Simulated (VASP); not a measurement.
# TlB in VASP: single point with PBE

Aim: the single point of TlB with PBE.

Program: VASP 6.6.1. These are calculated values, not measurements. Logs are shortened: lines on timing, memory, paths and dates and some standing lists are left out, and cuts for length are marked.

## Step 1: The cell of the first run

The typed cell holds 4 atoms: a = 4.079 Å, b = 4.079 Å, c = 5.615 Å, α = 90.00°, β = 90.00°, γ = 120.00°.

## Step 2: Single point, PBE

File INCAR:

```
PREC = Accurate ; ENCUT = 520
EDIFF = 1E-7 ; ISMEAR = 0
SIGMA = 0.1 ; LREAL = F
LASPH = T ; NELM = 60
ALGO = Normal ; ISIF = 2
LWAVE = F ; LCHARG = F
GGA = PE ; NBANDS = 24
```

File KPOINTS:

```
regular mesh
0
Gamma
  12 12 8
```

File POSCAR:

```
TlB
1.0
    4.0788350695     -0.0000000001      0.0000000000
   -2.0394175347      3.5323747880      0.0000000000
    0.0000000000      0.0000000000      5.6148595871
Tl B
2 2
Direct
    0.3333333333      0.6666666667     -0.0589362055
    0.6666666667      0.3333333333      0.4410637945
    0.3333333333      0.6666666667      0.4410362055
    0.6666666667      0.3333333333      0.9410362055
```

Potentials or basis: VASP PAW PBE potentials, release 64 (Tl_d, B).

Launch:

```bash
$ cat potpaw_PBE.64/Tl_d/POTCAR potpaw_PBE.64/B/POTCAR > POTCAR
$ mpirun -np 1 vasp_std > vasp.out
```

OUTCAR:

```text
PREC = Accurate
   ENCUT = 520
   EDIFF = 1E-7
   ISMEAR = 0
   LREAL = F
   LASPH = T
   NELM = 60
   ISIF = 2
   GGA = PE

 ion  position               nearest neighbor table
   1  0.333  0.667  0.941-   4 2.35   4 2.35   4 2.35   3 2.81   3 2.81   2 3.66   2 3.66   2 3.66
                             2 3.66   2 3.66   2 3.66
   2  0.667  0.333  0.441-   3 2.35   3 2.35   3 2.35   4 2.81   4 2.81   1 3.66   1 3.66   1 3.66
                             1 3.66   1 3.66   1 3.66
   3  0.333  0.667  0.441-   2 2.35   2 2.35   2 2.35   1 2.81   1 2.81
   4  0.667  0.333  0.941-   1 2.35   1 2.35   1 2.35   2 2.81   2 2.81

  LATTYP: Found a hexagonal cell.
 ALAT       =     4.0788350695
 C/A-ratio  =     1.3765841206

  Lattice vectors:

 A1 = (   4.0788350695,  -0.0000000001,   0.0000000000)
 A2 = (  -2.0394175347,   3.5323747880,   0.0000000000)
 A3 = (   0.0000000000,   0.0000000000,   5.6148595871)

Analysis of symmetry for initial positions (statically):
=====================================================================
 Subroutine PRICEL returns:
 Original cell was already a primitive cell.

 Routine SETGRP: Setting up the symmetry group for a
 hexagonal supercell.

 Subroutine GETGRP returns: Found 12 space group operations
 (whereof  6 operations were pure point group operations)
 out of a pool of 24 trial point group operations.

The static configuration has the point symmetry C_3v.
 The point group associated with its full space group is C_6v.

Analysis of symmetry for dynamics (positions and initial velocities):
=====================================================================
 Subroutine PRICEL returns:
 Original cell was already a primitive cell.

 Routine SETGRP: Setting up the symmetry group for a
 hexagonal supercell.

 Subroutine GETGRP returns: Found 12 space group operations
 (whereof  6 operations were pure point group operations)
 out of a pool of 24 trial point group operations.

The dynamic configuration has the point symmetry C_3v.
 The point group associated with its full space group is C_6v.

 Subroutine INISYM returns: Found 12 space group operations
 (whereof  6 operations are pure point group operations),
 and found     1 'primitive' translations

----------------------------------------------------------------------------------------

                                     Primitive cell

  volume of cell :      80.8988

  direct lattice vectors                    reciprocal lattice vectors
     4.078835070 -0.000000000  0.000000000     0.245168040  0.141547834  0.000000000
    -2.039417535  3.532374788  0.000000000     0.000000000  0.283095668  0.000000000
     0.000000000  0.000000000  5.614859587     0.000000000  0.000000000  0.178098844

  length of vectors
     4.078835070  4.078835069  5.614859587     0.283095668  0.283095668  0.178098844

  position of ions in fractional coordinates (direct lattice)
     0.333333333  0.666666667  0.941063795
     0.666666667  0.333333333  0.441063795
     0.333333333  0.666666667  0.441036205
     0.666666667  0.333333333  0.941036205

  ion indices of the primitive-cell ions
   primitive index   ion index
                 1           1
                 2           2
                 3           3
                 4           4

----------------------------------------------------------------------------------------

 KPOINTS: regular mesh

Automatic generation of k-mesh.
 Grid dimensions read from file:
 generate k-points for:   12   12    8

 Generating k-lattice:

  Cartesian coordinates                     Fractional coordinates (reciprocal lattice)
     0.020430670  0.011795653  0.000000000     0.083333333  0.000000000  0.000000000
     0.000000000  0.023591306  0.000000000     0.000000000  0.083333333  0.000000000
     0.000000000  0.000000000  0.022262355     0.000000000  0.000000000  0.125000000

  Length of vectors
     0.023591306  0.023591306  0.022262355

  Shift w.r.t. Gamma in fractional coordinates (k-lattice)
     0.000000000  0.000000000  0.000000000

 Subroutine IBZKPT returns following result:
 ===========================================

 Found     95 irreducible k-points:

 Following reciprocal coordinates:
            Coordinates               Weight
  0.000000  0.000000  0.000000      1.000000
  0.083333  0.000000  0.000000      6.000000
  0.166667  0.000000  0.000000      6.000000
  0.250000  0.000000  0.000000      6.000000
  0.333333  0.000000  0.000000      6.000000
  0.416667  0.000000  0.000000      6.000000
[... 16 lines left out ...]
  0.250000  0.000000  0.125000     12.000000
  0.333333  0.000000  0.125000     12.000000
 [... further k-points ...]
   k-points           NKPTS =     95   k-points in BZ     NKDIM =     95   number of bands    NBANDS=     24
   number of dos      NEDOS =    301   number of ions     NIONS =      4
   total plane-waves  NPLWV =  37800
   dimension x,y,z NGX =    30 NGY =   30 NGZ =   42
   dimension x,y,z NGXF=    60 NGYF=   60 NGZF=   84
   ions per type =               2   2
   NGX,Y,Z   is equivalent  to a cutoff of  12.23, 12.23, 12.44 a.u.
   NGXF,Y,Z  is equivalent  to a cutoff of  24.45, 24.45, 24.87 a.u.
 SYSTEM =  unknown system
   PREC   = accura    normal or accurate (medium, high low for compatibility)
   ISTART =      0    job   : 0-new  1-cont  2-samecut
   ICHARG =      2    charge: 1-file 2-atom 10-const
   ISPIN  =      1    spin polarized calculation?
   LNONCOLLINEAR =      F non collinear calculations
   LSORBIT =      F    spin-orbit coupling
   LASPH  =      T    aspherical Exc in radial PAW
   ENCUT  =  520.0 eV  38.22 Ry    6.18 a.u.   7.58  7.58 10.44*2*pi/ulx,y,z
   NELM   =     60;   NELMIN=  2; NELMDL= -5     # of ELM steps
   EDIFF  = 0.1E-06   stopping-criterion for ELM
   LREAL  =      F    real-space projection
   EDIFFG = 0.1E-05   stopping-criterion for IOM
   NSW    =      0    number of steps for IOM
   IBRION =     -1    ionic relax: 0-MD 1-quasi-New 2-CG
   NFREE  =      0    steps in history (QN), initial steepest desc. (CG)
   ISIF   =      2    stress and relaxation
   ISYM   =      2    0-nonsym 1-usesym 2-fastsym
   POTIM  = 0.5000    time-step for ionic-motion
   TEBEG  =    0.0;   TEEND  =   0.0 temperature during run
   PSTRESS=    0.0 pullay stress
   NELECT =      32.0000    total number of electrons
   NUPDOWN=      -1.0000    fix difference up-down
   EMIN   =  10.00;   EMAX   =-10.00  energy-range for DOS
   EFERMI =   0.00;   METHOD = LEGACY
   ISMEAR =     0;   SIGMA  =   0.10  broadening in eV -4-tet -1-fermi 0-gaus
   EFERMI_NEDOS =   21; number of points for ismear=-14 and -15
   IALGO  =     38    algorithm
   IMIX   =      4    mixing-type and parameters
     AMIX     =   0.40;   BMIX     =  1.00
     AMIX_MAG =   1.60;   BMIX_MAG =  1.00
  volume/ion in A,a.u.               =      20.22       136.48
  Fermi-wavevector in a.u.,A,eV,Ry     =   1.201741  2.270961 19.649282  1.444181
  Thomas-Fermi vector in A             =   2.337542
   LORBIT       =      0    0 simple, 1 ext, 2 COOP (PROOUT), +10 PAW based schemes
   GGA     = PE    functional components
   LHFCALC =     F    Hartree Fock is set to
   AEXX    =    0.0000 exact exchange contribution
   IVDW    =     0    specifies the selected vdW correction
   LEPSILON=     F    determine dielectric tensor
   LRPA    =     F    only Hartree local field effects (RPA)
 non-spin polarized calculation
 Gauss-broadening in eV      SIGMA  =   0.10
  energy-cutoff  :      520.00
  volume of cell :       80.90
 maximum number of plane-waves:      2197
   NGX = 15   NGY = 15   NGZ = 21

 number of electron      32.0000003 magnetization

 Free energy of the ion-electron system (eV)
  ---------------------------------------------------
  ext. energy  EPLUGINS =         0.00000000
  ---------------------------------------------------
  free energy    TOTEN  =       -12.08805525 eV

  energy without entropy =      -12.07772032  energy(sigma->0) =      -12.08288779

 E-fermi :   4.9196     XC(G=0):  -9.9078

 val. band max:        4.9003815177   @ k =   0.4167   0.1667   0.2500
 cond. band min:       4.9244936643   @ k =   0.3333   0.0833   0.2500
 fundamental gap:      0.0241121465
 Fermi energy:         4.9196465631

 k-point     1 :       0.0000    0.0000    0.0000
  band No.  band energies     occupation
      1      -6.8706      2.00000
      2      -6.4411      2.00000
      3      -6.4411      2.00000
      4      -6.4275      2.00000
      5      -6.4275      2.00000
      6      -6.3150      2.00000
[... 16 lines left out ...]
     23      13.1000      0.00000
     24      13.1000      0.00000

 k-point     2 :       0.0833    0.0000    0.0000
  band No.  band energies     occupation
      1      -6.8605      2.00000
      2      -6.4648      2.00000
      3      -6.4266      2.00000
      4      -6.4188      2.00000
      5      -6.4110      2.00000
      6      -6.2988      2.00000
[... 16 lines left out ...]
     23      12.9896      0.00000
     24      13.3318      0.00000

 k-point     3 :       0.1667    0.0000    0.0000
  band No.  band energies     occupation
      1      -6.8381      2.00000
      2      -6.5133      2.00000
      3      -6.3948      2.00000
      4      -6.3868      2.00000
      5      -6.3648      2.00000
      6      -6.2687      2.00000
[... 16 lines left out ...]
     23      12.8758      0.00000
     24      12.9750      0.00000

 k-point     4 :       0.2500    0.0000    0.0000
  band No.  band energies     occupation
      1      -6.8197      2.00000
      2      -6.5631      2.00000
      3      -6.3534      2.00000
      4      -6.3318      2.00000
      5      -6.2997      2.00000
      6      -6.2882      2.00000
[... 16 lines left out ...]
     23      12.9886      0.00000
     24      13.0559      0.00000

 k-point     5 :       0.3333    0.0000    0.0000
  band No.  band energies     occupation
      1      -6.8144      2.00000
      2      -6.6027      2.00000
      3      -6.3111      2.00000
      4      -6.3065      2.00000
      5      -6.3023      2.00000
      6      -6.2758      2.00000
[... 16 lines left out ...]
     23      13.5143      0.00000
     24      13.5766      0.00000

 k-point     6 :       0.4167    0.0000    0.0000
  band No.  band energies     occupation
      1      -6.8174      2.00000
      2      -6.6274      2.00000
      3      -6.3303      2.00000
      4      -6.3192      2.00000
      5      -6.2608      2.00000
      6      -6.2340      2.00000
[... 16 lines left out ...]
     23      13.8191      0.00000
     24      13.9750      0.00000
[... 379 lines left out ...]
 k-point    21 :       0.0833    0.0000    0.1250
  band No.  band energies     occupation
      1      -6.8407      2.00000
      2      -6.4702      2.00000
      3      -6.4378      2.00000
      4      -6.4252      2.00000
      5      -6.4177      2.00000
      6      -6.3207      2.00000
[... 16 lines left out ...]
     23      12.6403      0.00000
     24      13.0860      0.00000

 k-point    22 :       0.1667    0.0000    0.1250
  band No.  band energies     occupation
      1      -6.8190      2.00000
      2      -6.5091      2.00000
      3      -6.4015      2.00000
      4      -6.3992      2.00000
      5      -6.3732      2.00000
      6      -6.2956      2.00000
[... 16 lines left out ...]
     23      12.3245      0.00000
     24      12.7297      0.00000

 k-point    23 :       0.2500    0.0000    0.1250
  band No.  band energies     occupation
      1      -6.8019      2.00000
      2      -6.5535      2.00000
      3      -6.3595      2.00000
      4      -6.3488      2.00000
      5      -6.3136      2.00000
      6      -6.3058      2.00000
[... 16 lines left out ...]
     23      12.5580      0.00000
     24      12.9227      0.00000

 k-point    24 :       0.3333    0.0000    0.1250
  band No.  band energies     occupation
      1      -6.7974      2.00000
      2      -6.5921      2.00000
      3      -6.3279      2.00000
      4      -6.3152      2.00000
      5      -6.3039      2.00000
      6      -6.2679      2.00000
[... 16 lines left out ...]
     23      12.8136      0.00000
     24      13.9353      0.00000

 [... further k-points ...]

------------------------ aborting loop because EDIFF is reached ----------------------------------------

  FORCE on cell =-STRESS in cart. coord.  units (eV):
  Direction    XX          YY          ZZ          XY          YZ          ZX
  --------------------------------------------------------------------------------------
  -------------------------------------------------------------------------------------
  Total       -0.0310823     -0.0310823     -0.0367247      0.0000000      0.0000000      0.0000000
  in kB       -0.6155758     -0.6155758     -0.7273224      0.0000000      0.0000000      0.0000000
  external PRESSURE =      -0.6528247 kB  Pullay stress =       0.0000000 kB

 VOLUME and BASIS-vectors are now :
 -----------------------------------------------------------------------------
  energy-cutoff  :      520.00
  volume of cell :       80.90
      direct lattice vectors                 reciprocal lattice vectors
     4.078835070 -0.000000000  0.000000000     0.245168040  0.141547834  0.000000000
    -2.039417535  3.532374788  0.000000000     0.000000000  0.283095668  0.000000000
     0.000000000  0.000000000  5.614859587     0.000000000  0.000000000  0.178098844

 POSITION                                       TOTAL-FORCE (eV/Angst)
 -----------------------------------------------------------------------------------
     -0.00000      2.35492      5.28394        -0.000000      0.000000     -0.000142
      2.03942      1.17746      2.47651         0.000000     -0.000000     -0.000142
     -0.00000      2.35492      2.47636         0.000000     -0.000000      0.000142
      2.03942      1.17746      5.28379        -0.000000     -0.000000      0.000142
 -----------------------------------------------------------------------------------
    total drift:                               -0.000000     -0.000000     -0.000183

  FREE ENERGIE OF THE ION-ELECTRON SYSTEM (eV)
  ---------------------------------------------------
  free  energy   TOTEN  =       -12.0880552536 eV

  energy  without entropy=      -12.0777203166  energy(sigma->0) =      -12.08288779
```

Run time: 2 min. Hardware: 1 thread of Intel Xeon Platinum 8488C (Sapphire Rapids), shared host; peak memory 0.29 GiB.

Results:

```yaml
Free_energy: -12.0881 eV
Pressure: -0.1 GPa
Band_gap_on_the_k_mesh: zero (bands 16 and 17 overlap by 2.30 eV)
```

Levels at points of the mesh, in eV from the Fermi level:
```tsv
k point	band 14	band 15	band 16	band 17	band 18	band 19
(0.00, 0.00, 0.00)	0.35	0.35	0.56	1.92	2.02	2.02
(0.50, 0.00, 0.00)	-3.40	-1.82	-1.64	0.04	0.38	2.12
(0.00, 0.00, 0.50)	0.21	1.18	1.18	1.18	1.18	2.12
(0.50, 0.00, 0.50)	-5.46	-0.68	-0.68	1.68	1.68	3.74
```

Caveat: spin-orbit coupling is left out, which moves the levels of the heavy elements.

The gap in the log of VASP goes by the Fermi energy; the results here count the filled bands.